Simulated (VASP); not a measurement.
CoO: single point with LDA

The system is CoO.

```
CELL_PARAMETERS angstrom
-1.44061 1.44061 2.03701
1.44061 -1.44061 2.03701
1.44061 1.44061 -2.03701
ATOMIC_POSITIONS crystal
Co 0.00000 0.00000 0.00000
O 0.50000 0.50000 0.00000
```

```yaml
Program: VASP 6.6.1
Task: single point
Functional: LDA
Potentials_or_basis: VASP PAW LDA potentials, release 64 (Co_sv, O)
Cutoff: 700 eV
k_mesh: 20 × 20 × 20
Occupations: gaussian, width 0.1 eV
Spin: collinear spin, ferromagnetic start
Starting_moments: "[2.74, 0.38] μB"
Dipole_correction: no
Further_INCAR_settings: ALGO = Normal; EDIFF = 1e-06; NBANDS = 22
```

```yaml
Pressure: -2.7 GPa
Net_moment: 2.00 μB per cell
Site_moments: Co +1.77; O +0.16 μB
Valence_electrons_inside_the_program's_atomic_spheres: Co 15.02; O 4.98
```

Levels at points of the mesh, in eV from the Fermi level:
Spin up:
```csv
k point,band 11,band 12,band 13,band 14,band 15,band 16
"(0.00, 0.00, 0.00)",-2.85,-2.71,-2.71,1.76,17.00,19.07
"(0.50, 0.00, 0.00)",-1.29,0.84,0.85,5.22,10.45,14.16
"(0.50, 0.50, 0.00)",-1.44,-1.44,-1.41,6.77,10.40,12.34
"(0.50, 0.50, 0.50)",-1.44,-1.44,-1.41,6.77,10.40,12.34
```
Spin down:
```csv
k point,band 8,band 9,band 10,band 11,band 12,band 13
"(0.00, 0.00, 0.00)",-3.66,-1.48,-1.48,-1.48,-0.81,-0.81
"(0.50, 0.00, 0.00)",-6.10,-0.25,-0.25,0.10,2.43,2.43
"(0.50, 0.50, 0.00)",-5.04,-2.95,-0.23,0.13,0.13,0.56
"(0.50, 0.50, 0.50)",-5.04,-2.95,-0.23,0.13,0.13,0.56
```

Run time: 7.3 min on 1 thread of Intel(R) Xeon(R) 6975P-C (Granite Rapids), on a shared host, peak memory 0.59 GiB.

Caveat: a cell with one magnetic atom can't hold antiferromagnetic order, which such compounds often take; semilocal functionals often make such compounds metallic where correlation or magnetic order opens a gap, which also shifts bond lengths. With open d or f shells a metallic result of LDA can be an artefact of self-interaction; +U or a hybrid may open a gap.
